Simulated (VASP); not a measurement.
# Si2C (P6/mmm) in VASP: notebook, part 2 of 2

VASP 6.6.1. Earlier steps stand in the parts before.

### 5 Single point, PBE

This run uses another cell than the first one, of 12.60 Å³/atom.

Contents of INCAR:

```
SYSTEM = Si2C
PREC = Accurate
ENCUT = 600
EDIFF = 1E-6
ISMEAR = 0
SIGMA = 0.1
LREAL = .FALSE.
LASPH = .TRUE.
NELM = 120
ALGO = Normal
ISIF = 2
LWAVE = .FALSE.
LCHARG = .FALSE.
GGA = PE
NBANDS = 13
GGA_COMPAT = .FALSE.
```

Contents of KPOINTS:

```
Automatic mesh
0
G
  12 12 16
  0 0 0
```

Contents of POSCAR:

```
Si2C
1.0
    4.1255158830      0.0000000000      0.0000000000
   -2.0627579415      3.5728015584      0.0000000000
    0.0000000000      0.0000000000      2.5637591202
Si C
2 1
Direct
    0.3333333333      0.6666666667      0.0000000000
    0.6666666667      0.3333333333      0.0000000000
    0.0000000000      0.0000000000      0.5000000000
```

Potentials or basis: VASP PAW PBE potentials, release 64 (Si, C).

Command:

```
> cat potpaw_PBE.64/Si/POTCAR potpaw_PBE.64/C/POTCAR > POTCAR
> mpirun -np 1 vasp_std > vasp.out
```

OUTCAR:

```text
SYSTEM = Si2C
   PREC = Accurate
   ENCUT = 600
   EDIFF = 1E-6
   ISMEAR = 0
   LREAL = .FALSE.
   LASPH = .TRUE.
   NELM = 120
   ISIF = 2
   GGA = PE

 ion  position               nearest neighbor table
   1  0.333  0.667  0.000-   2 2.38   2 2.38   2 2.38
   2  0.667  0.333  0.000-   1 2.38   1 2.38   1 2.38
   3  0.000  0.000  0.500-

  LATTYP: Found a hexagonal cell.
 ALAT       =     4.1255158830
 C/A-ratio  =     0.6214396436

  Lattice vectors:

[... 575 lines left out ...]

  FORCE on cell =-STRESS in cart. coord.  units (eV):
  Direction    XX          YY          ZZ          XY          YZ          ZX
  --------------------------------------------------------------------------------------
  -------------------------------------------------------------------------------------
  Total       -0.0207246     -0.0207246     -0.0070338     -0.0000000     -0.0000000     -0.0000000
  in kB       -0.8786835     -0.8786835     -0.2982184     -0.0000000     -0.0000000     -0.0000000
  external PRESSURE =      -0.6851951 kB  Pullay stress =       0.0000000 kB

 VOLUME and BASIS-vectors are now :
 -----------------------------------------------------------------------------
  energy-cutoff  :      600.00
  volume of cell :       37.79
      direct lattice vectors                 reciprocal lattice vectors
     4.125515883  0.000000000  0.000000000     0.242393928  0.139946200  0.000000000
    -2.062757942  3.572801558  0.000000000     0.000000000  0.279892399  0.000000000
     0.000000000  0.000000000  2.563759120     0.000000000  0.000000000  0.390052245

 POSITION                                       TOTAL-FORCE (eV/Angst)
 -----------------------------------------------------------------------------------
     -0.00000      2.38187      0.00000         0.000000      0.000000      0.000000
      2.06276      1.19093      0.00000        -0.000000     -0.000000      0.000000
      0.00000      0.00000      1.28188        -0.000000      0.000000      0.000000
 -----------------------------------------------------------------------------------
    total drift:                                0.000000     -0.000000      0.000000

  FREE ENERGIE OF THE ION-ELECTRON SYSTEM (eV)
  ---------------------------------------------------
  free  energy   TOTEN  =       -14.4622108013 eV

  energy  without entropy=      -14.4559873971  energy(sigma->0) =      -14.45909910
```

OSZICAR:

```text
N       E                     dE             d eps       ncg     rms          rms(c)
DAV:   1     0.169801158831E+02    0.16980E+02   -0.57823E+03  4446   0.898E+02
DAV:   2    -0.132559736388E+02   -0.30236E+02   -0.28357E+02  5875   0.124E+02
DAV:   3    -0.144933653787E+02   -0.12374E+01   -0.12121E+01  5731   0.209E+01
DAV:   4    -0.145022822178E+02   -0.89168E-02   -0.89048E-02  5169   0.212E+00
DAV:   5    -0.145023517142E+02   -0.69496E-04   -0.69494E-04  5707   0.168E-01    0.423E+00
DAV:   6    -0.144740800300E+02    0.28272E-01   -0.11253E-01  5841   0.145E+00    0.253E+00
DAV:   7    -0.144655085849E+02    0.85714E-02   -0.35393E-02  5557   0.992E-01    0.104E+00
DAV:   8    -0.144622007542E+02    0.33078E-02   -0.97450E-03  5280   0.535E-01    0.165E-01
DAV:   9    -0.144622314086E+02   -0.30654E-04   -0.11318E-03  5220   0.197E-01    0.753E-02
DAV:  10    -0.144622178669E+02    0.13542E-04   -0.10235E-04  5377   0.562E-02    0.209E-02
DAV:  11    -0.144622111429E+02    0.67240E-05   -0.21514E-05  4991   0.252E-02    0.151E-02
DAV:  12    -0.144622108013E+02    0.34160E-06   -0.15661E-06  2988   0.806E-03
   1 F= -.14462211E+02 E0= -.14459099E+02  d E =-.622340E-02
```

It took 100 s on 1 thread of Intel Xeon 8481C, shared host; peak memory 0.23 GiB.

Results:

| Item | Value |
| --- | --- |
| Free energy | -14.4622 eV |
| Pressure | -0.1 GPa |
| Band gap on the k mesh | zero (bands 6 and 7 overlap by 5.30 eV) |

### 6 Single point, PBE

This run uses another cell than the first one, of 12.60 Å³/atom.

Contents of INCAR:

```
SYSTEM = Si2C
  PREC = Accurate
  ENCUT = 600
  EDIFF = 1E-6
  ISMEAR = 1
  SIGMA = 0.1
  LREAL = .False.
  LASPH = .True.
  NELM = 120
  ALGO = Normal
  ISIF = 2
  LWAVE = .False.
  LCHARG = .False.
  GGA = PE
  NBANDS = 13
  GGA_COMPAT = .False.
```

Contents of KPOINTS:

```
Automatic mesh
0
Gamma
  12 12 16
  0 0 0
```

POSCAR is that of step 5.

Potentials or basis: VASP PAW PBE potentials, release 64 (Si, C).

Command:

```
> cat potpaw_PBE.64/Si/POTCAR potpaw_PBE.64/C/POTCAR > POTCAR
> mpirun -np 1 vasp_std > vasp.out
```

It took 58 s on 1 thread of Intel Xeon 8481C, shared host; peak memory 0.23 GiB.

It converged, with:

```yaml
Free_energy: -14.4590 eV
Pressure: -0.1 GPa
Band_gap_on_the_k_mesh: zero (bands 6 and 7 overlap by 5.30 eV)
```

Stress tensor (GPa, compression positive):
```
-0.04  0.00  0.00
 0.00 -0.04  0.00
 0.00  0.00 -0.16
```

Levels at points of the mesh, in eV from the Fermi level:
| k point | band 4 | band 5 | band 6 | band 7 | band 8 | band 9 |
| --- | --- | --- | --- | --- | --- | --- |
| (0.00, 0.00, 0.00) | -3.67 | -3.47 | -3.47 | -3.34 | 2.57 | 7.45 |
| (0.50, 0.00, 0.00) | -6.12 | 1.64 | 1.94 | 2.41 | 2.98 | 6.02 |
| (0.00, 0.00, 0.50) | -0.52 | -0.52 | -0.41 | -0.17 | -0.17 | 0.64 |
| (0.50, 0.00, 0.50) | -5.91 | -2.07 | -1.50 | -1.44 | -1.42 | 3.29 |

### 7 Summary

| task | spin | cell | k mesh | smearing | gap on the mesh (eV) | pressure (GPa) |
| --- | --- | --- | --- | --- | --- | --- |
| single point | collinear | a = 2.860, b = 2.860, c = 7.069 Å, angles 90.0, 90.0, 120.0°, 3 atoms | 6 × 6 × 4 | gaussian 0.1 eV | none | 136.3 |
| single point | off | a = 4.126, b = 4.126, c = 2.564 Å, angles 90.0, 90.0, 120.0°, 3 atoms | 12 × 12 × 16 | gaussian 0.1 eV | none | -0.1 |
| relaxation of cell and atoms | off | relaxed from a = 4.028, b = 4.028, c = 2.696 Å, angles 90.0, 90.0, 120.0°, 3 atoms | 6 × 6 × 6 | gaussian 0.1 eV | none | 0.3 |
| single point | off | a = 4.126, b = 4.126, c = 2.564 Å, angles 90.0, 90.0, 120.0°, 3 atoms | 12 × 12 × 16 | methfessel-paxton 0.1 eV | none | -0.1 |

Alike in all rows: level PBE; potentials or basis VASP PAW PBE potentials, release 64 (Si, C); cutoff (eV) 600.

Caveats: some runs use coarse meshes; a moment this small can come from the mesh or the smearing (at least some runs).

Total energies depend on the potentials used, so only differences within one code and one set of settings carry meaning.
